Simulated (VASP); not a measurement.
# MgO (Fm-3m) in VASP: single point with PBE+D3(BJ)

Aim: the single point of MgO with PBE+D3(BJ).

Program: VASP 6.6.1. These are calculated values, not measurements. Logs are shortened: lines on timing, memory, paths and dates and some standing lists are left out, and cuts for length are marked.

**1. The cell of the first run**

The structure is cubic, space group Fm-3m (No. 225). The conventional cell has a = 4.194 Å, b = 4.194 Å, c = 4.194 Å, α = 90.00°, β = 90.00°, γ = 90.00°. Mg (site symmetry m-3m) has 6 O at 2.10 Å within 2.8 Å. Within 2.8 Å of O (site symmetry m-3m) lie 6 Mg at 2.10 Å.

**2. Single point, PBE+D3(BJ)**

Input file INCAR:

```
ALGO = Normal ; EDIFF = 1E-6
ENCUT = 840 ; GGA = PE
GGA_COMPAT = False ; ISIF = 2
ISMEAR = 0 ; IVDW = 12
LASPH = True ; LCHARG = False
LREAL = False ; LWAVE = False
NBANDS = 15 ; NELM = 120
PREC = Accurate ; SIGMA = 0.1
```

Input file KPOINTS:

```
k-points
0
Gamma
  8 8 8
```

Input file POSCAR:

```
MgO
1.0
    0.0000000000      2.0970013100      2.0970013100
    2.0970013100      0.0000000000      2.0970013100
    2.0970013100      2.0970013100      0.0000000000
Mg O
1 1
Direct
    0.0000000000      0.0000000000      0.0000000000
    0.5000000000      0.5000000000      0.5000000000
```

Potentials or basis: VASP PAW PBE potentials, release 64 (Mg_sv, O).

Launch:

```bash
> cat potpaw_PBE.64/Mg_sv/POTCAR potpaw_PBE.64/O/POTCAR > POTCAR
> mpirun -np 1 vasp_std > vasp.out
```

OUTCAR:

```text
EDIFF = 1E-6
   ENCUT = 840
   GGA = PE
   ISIF = 2
   ISMEAR = 0
   IVDW = 12
   LASPH = True
   LREAL = False
   NELM = 120
   PREC = Accurate
 IVDW          = 12

 ion  position               nearest neighbor table
   1  0.000  0.000  0.000-   2 2.10   2 2.10   2 2.10   2 2.10   2 2.10   2 2.10
   2  0.500  0.500  0.500-   1 2.10   1 2.10   1 2.10   1 2.10   1 2.10   1 2.10

  LATTYP: Found a face centered cubic cell.
 ALAT       =     4.1940026200

  Lattice vectors:

 A1 = (   0.0000000000,   2.0970013100,   2.0970013100)
 A2 = (   2.0970013100,   0.0000000000,   2.0970013100)
 A3 = (   2.0970013100,   2.0970013100,   0.0000000000)

Analysis of symmetry for initial positions (statically):
=====================================================================
 Subroutine PRICEL returns:
 Original cell was already a primitive cell.

 Routine SETGRP: Setting up the symmetry group for a
 face centered cubic supercell.

 Subroutine GETGRP returns: Found 48 space group operations
 (whereof 48 operations were pure point group operations)
 out of a pool of 48 trial point group operations.

The static configuration has the point symmetry O_h .

Analysis of symmetry for dynamics (positions and initial velocities):
=====================================================================
 Subroutine PRICEL returns:
 Original cell was already a primitive cell.

 Routine SETGRP: Setting up the symmetry group for a
 face centered cubic supercell.

 Subroutine GETGRP returns: Found 48 space group operations
 (whereof 48 operations were pure point group operations)
 out of a pool of 48 trial point group operations.

The dynamic configuration has the point symmetry O_h .

 Subroutine INISYM returns: Found 48 space group operations
 (whereof 48 operations are pure point group operations),
 and found     1 'primitive' translations

----------------------------------------------------------------------------------------

                                     Primitive cell

  volume of cell :      18.4428

  direct lattice vectors                    reciprocal lattice vectors
     0.000000000  2.097001310  2.097001310    -0.238435712  0.238435712  0.238435712
     2.097001310  0.000000000  2.097001310     0.238435712 -0.238435712  0.238435712
     2.097001310  2.097001310  0.000000000     0.238435712  0.238435712 -0.238435712

  length of vectors
     2.965607693  2.965607693  2.965607693     0.412982767  0.412982767  0.412982767

  position of ions in fractional coordinates (direct lattice)
     0.000000000  0.000000000  0.000000000
     0.500000000  0.500000000  0.500000000

  ion indices of the primitive-cell ions
   primitive index   ion index
                 1           1
                 2           2

----------------------------------------------------------------------------------------

 KPOINTS: k-points

Automatic generation of k-mesh.
 Grid dimensions read from file:
 generate k-points for:    8    8    8

 Generating k-lattice:

  Cartesian coordinates                     Fractional coordinates (reciprocal lattice)
    -0.029804464  0.029804464  0.029804464     0.125000000  0.000000000  0.000000000
     0.029804464 -0.029804464  0.029804464     0.000000000  0.125000000  0.000000000
     0.029804464  0.029804464 -0.029804464     0.000000000  0.000000000  0.125000000

  Length of vectors
     0.051622846  0.051622846  0.051622846

  Shift w.r.t. Gamma in fractional coordinates (k-lattice)
     0.000000000  0.000000000  0.000000000

 Subroutine IBZKPT returns following result:
 ===========================================

 Found     29 irreducible k-points:

 Following reciprocal coordinates:
            Coordinates               Weight
  0.000000  0.000000  0.000000      1.000000
  0.125000  0.000000  0.000000      8.000000
  0.250000  0.000000  0.000000      8.000000
  0.375000  0.000000  0.000000      8.000000
  0.500000  0.000000  0.000000      4.000000
  0.125000  0.125000  0.000000      6.000000
[... 16 lines left out ...]
  0.500000  0.250000  0.125000     48.000000
 -0.375000  0.250000  0.125000     24.000000
 [... further k-points ...]
   k-points           NKPTS =     29   k-points in BZ     NKDIM =     29   number of bands    NBANDS=     15
   number of dos      NEDOS =    301   number of ions     NIONS =      2
   total plane-waves  NPLWV =  21952
   dimension x,y,z NGX =    28 NGY =   28 NGZ =   28
   dimension x,y,z NGXF=    56 NGYF=   56 NGZF=   56
   ions per type =               1   1
   NGX,Y,Z   is equivalent  to a cutoff of  15.70, 15.70, 15.70 a.u.
   NGXF,Y,Z  is equivalent  to a cutoff of  31.39, 31.39, 31.39 a.u.
 SYSTEM =  unknown system
   PREC   = accura    normal or accurate (medium, high low for compatibility)
   ISTART =      0    job   : 0-new  1-cont  2-samecut
   ICHARG =      2    charge: 1-file 2-atom 10-const
   ISPIN  =      1    spin polarized calculation?
   LNONCOLLINEAR =      F non collinear calculations
   LSORBIT =      F    spin-orbit coupling
   LASPH  =      T    aspherical Exc in radial PAW
   ENCUT  =  840.0 eV  61.74 Ry    7.86 a.u.   7.01  7.01  7.01*2*pi/ulx,y,z
   NELM   =    120;   NELMIN=  2; NELMDL= -5     # of ELM steps
   EDIFF  = 0.1E-05   stopping-criterion for ELM
   LREAL  =      F    real-space projection
   EDIFFG = 0.1E-04   stopping-criterion for IOM
   NSW    =      0    number of steps for IOM
   IBRION =     -1    ionic relax: 0-MD 1-quasi-New 2-CG
   NFREE  =      0    steps in history (QN), initial steepest desc. (CG)
   ISIF   =      2    stress and relaxation
   ISYM   =      2    0-nonsym 1-usesym 2-fastsym
   POTIM  = 0.5000    time-step for ionic-motion
   TEBEG  =    0.0;   TEEND  =   0.0 temperature during run
   PSTRESS=    0.0 pullay stress
   NELECT =      16.0000    total number of electrons
   NUPDOWN=      -1.0000    fix difference up-down
   EMIN   =  10.00;   EMAX   =-10.00  energy-range for DOS
   EFERMI =   0.00;   METHOD = LEGACY
   ISMEAR =     0;   SIGMA  =   0.10  broadening in eV -4-tet -1-fermi 0-gaus
   EFERMI_NEDOS =   21; number of points for ismear=-14 and -15
   IALGO  =     38    algorithm
   IMIX   =      4    mixing-type and parameters
     AMIX     =   0.40;   BMIX     =  1.00
     AMIX_MAG =   1.60;   BMIX_MAG =  1.00
  volume/ion in A,a.u.               =       9.22        62.23
  Fermi-wavevector in a.u.,A,eV,Ry     =   1.561371  2.950563 33.169365  2.437880
  Thomas-Fermi vector in A             =   2.664446
   LORBIT       =      0    0 simple, 1 ext, 2 COOP (PROOUT), +10 PAW based schemes
   GGA     = PE    functional components
   LHFCALC =     F    Hartree Fock is set to
   AEXX    =    0.0000 exact exchange contribution
   IVDW    =    12    specifies the selected vdW correction
   LEPSILON=     F    determine dielectric tensor
   LRPA    =     F    only Hartree local field effects (RPA)
 non-spin polarized calculation
 Gauss-broadening in eV      SIGMA  =   0.10
  energy-cutoff  :      840.00
  volume of cell :       18.44
 maximum number of plane-waves:      1036
   NGX = 13   NGY = 13   NGZ = 13

 number of electron      15.9999993 magnetization

 Free energy of the ion-electron system (eV)
  ---------------------------------------------------
  ext. energy  EPLUGINS =         0.00000000
  ---------------------------------------------------
  free energy    TOTEN  =       -11.86511547 eV

  energy without entropy =      -11.86511547  energy(sigma->0) =      -11.86511547

 E-fermi :   3.4670     XC(G=0): -11.4562

 val. band max:        3.0087585471   @ k =   0.0000   0.0000   0.0000
 cond. band min:       7.8746492408   @ k =   0.0000   0.0000   0.0000
 fundamental gap:      4.8658906937
 Fermi energy:         3.4669861239

 k-point     1 :       0.0000    0.0000    0.0000
  band No.  band energies     occupation
      1     -69.2146      2.00000
      2     -35.9381      2.00000
      3     -35.9381      2.00000
      4     -35.9381      2.00000
      5     -14.3056      2.00000
      6       3.0088      2.00000
      7       3.0088      2.00000
      8       3.0088      2.00000
      9       7.8746      0.00000
     10      18.8879      0.00000
     11      18.8879      0.00000
     12      18.8879      0.00000
     13      22.8353      0.00000
     14      24.6309      0.00000
     15      24.6309      0.00000

 k-point     2 :       0.1250    0.0000    0.0000
  band No.  band energies     occupation
      1     -69.2136      2.00000
      2     -35.9518      2.00000
      3     -35.9395      2.00000
      4     -35.9395      2.00000
      5     -14.1340      2.00000
      6       2.0520      2.00000
      7       2.9030      2.00000
      8       2.9030      2.00000
      9       8.7859      0.00000
     10      17.2047      0.00000
     11      19.2552      0.00000
     12      19.2552      0.00000
     13      23.6959      0.00000
     14      23.6959      0.00000
     15      25.0511      0.00000

 k-point     3 :       0.2500    0.0000    0.0000
  band No.  band energies     occupation
      1     -69.2105      2.00000
      2     -35.9844      2.00000
      3     -35.9429      2.00000
      4     -35.9429      2.00000
      5     -13.6887      2.00000
      6       0.3302      2.00000
      7       2.6594      2.00000
      8       2.6594      2.00000
      9      10.2264      0.00000
     10      15.6738      0.00000
     11      19.7812      0.00000
     12      19.7812      0.00000
     13      23.3025      0.00000
     14      23.3025      0.00000
     15      25.2711      0.00000
[... 343 lines left out ...]
 k-point    23 :       0.5000    0.2500    0.1250
  band No.  band energies     occupation
      1     -69.2056      2.00000
      2     -36.0077      2.00000
      3     -35.9676      2.00000
      4     -35.9524      2.00000
      5     -12.9913      2.00000
      6      -0.7313      2.00000
      7       1.2651      2.00000
      8       2.1264      2.00000
      9      12.6221      0.00000
     10      14.7601      0.00000
     11      17.1047      0.00000
     12      20.3321      0.00000
     13      22.8474      0.00000
     14      25.5962      0.00000
     15      29.2832      0.00000

 k-point    24 :      -0.3750    0.2500    0.1250
  band No.  band energies     occupation
      1     -69.2046      2.00000
      2     -36.0151      2.00000
      3     -35.9699      2.00000
      4     -35.9552      2.00000
      5     -12.8192      2.00000
      6      -1.0291      2.00000
      7       1.0552      2.00000
      8       2.0060      2.00000
      9      12.7793      0.00000
     10      15.3397      0.00000
     11      16.6700      0.00000
     12      20.0868      0.00000
     13      23.6985      0.00000
     14      25.2769      0.00000
     15      29.4117      0.00000

 [... further k-points ...]

------------------------ aborting loop because EDIFF is reached ----------------------------------------

 Edisp (eV)   -0.59405

 E8    (eV) :    -0.2327

  FORCE on cell =-STRESS in cart. coord.  units (eV):
  Direction    XX          YY          ZZ          XY          YZ          ZX
  --------------------------------------------------------------------------------------
  -------------------------------------------------------------------------------------
  Total       0.19666     0.19666     0.19666     0.00000     0.00000     0.00000
  in kB      17.08413    17.08413    17.08413     0.00000     0.00000     0.00000
  external pressure =       17.08 kB  Pullay stress =        0.00 kB

 VOLUME and BASIS-vectors are now :
 -----------------------------------------------------------------------------
  energy-cutoff  :      840.00
  volume of cell :       18.44
      direct lattice vectors                 reciprocal lattice vectors
     0.000000000  2.097001310  2.097001310    -0.238435712  0.238435712  0.238435712
     2.097001310  0.000000000  2.097001310     0.238435712 -0.238435712  0.238435712
     2.097001310  2.097001310  0.000000000     0.238435712  0.238435712 -0.238435712

 POSITION                                       TOTAL-FORCE (eV/Angst)
 -----------------------------------------------------------------------------------
      0.00000      0.00000      0.00000        -0.000000      0.000000     -0.000000
      2.09700      2.09700      2.09700         0.000000     -0.000000      0.000000
 -----------------------------------------------------------------------------------
    total drift:                                0.000000      0.000000      0.000000

  FREE ENERGIE OF THE ION-ELECTRON SYSTEM (eV)
  ---------------------------------------------------
  free  energy   TOTEN  =       -12.4591683374 eV

  energy  without entropy=      -12.4591683374  energy(sigma->0) =      -12.45916834
```

It took 16 s on 1 thread of Intel Xeon Platinum 8259CL at 2.50GHz (Skylake/Cascade Lake), shared host; peak memory 0.17 GiB.

Results:

```yaml
Free_energy: -12.4592 eV
Pressure: 1.7 GPa
Band_gap_on_the_k_mesh: 4.87 eV
Dispersion_energy_per_atom: -0.297 eV
```

Levels at points of the mesh, in eV from the valence-band top:
```csv
k point,band 4,band 5,band 6,band 7,band 8,band 9,band 10,band 11,band 12,band 13
"(0.00, 0.00, 0.00)",-38.95,-17.31,0.00,0.00,0.00,4.87,15.88,15.88,15.88,19.83
"(0.50, 0.00, 0.00)",-38.96,-15.97,-4.67,-0.67,-0.67,7.99,12.76,16.47,16.47,21.15
"(0.50, 0.50, 0.00)",-38.98,-15.75,-4.11,-1.36,-1.36,9.14,10.14,13.24,19.19,19.19
```
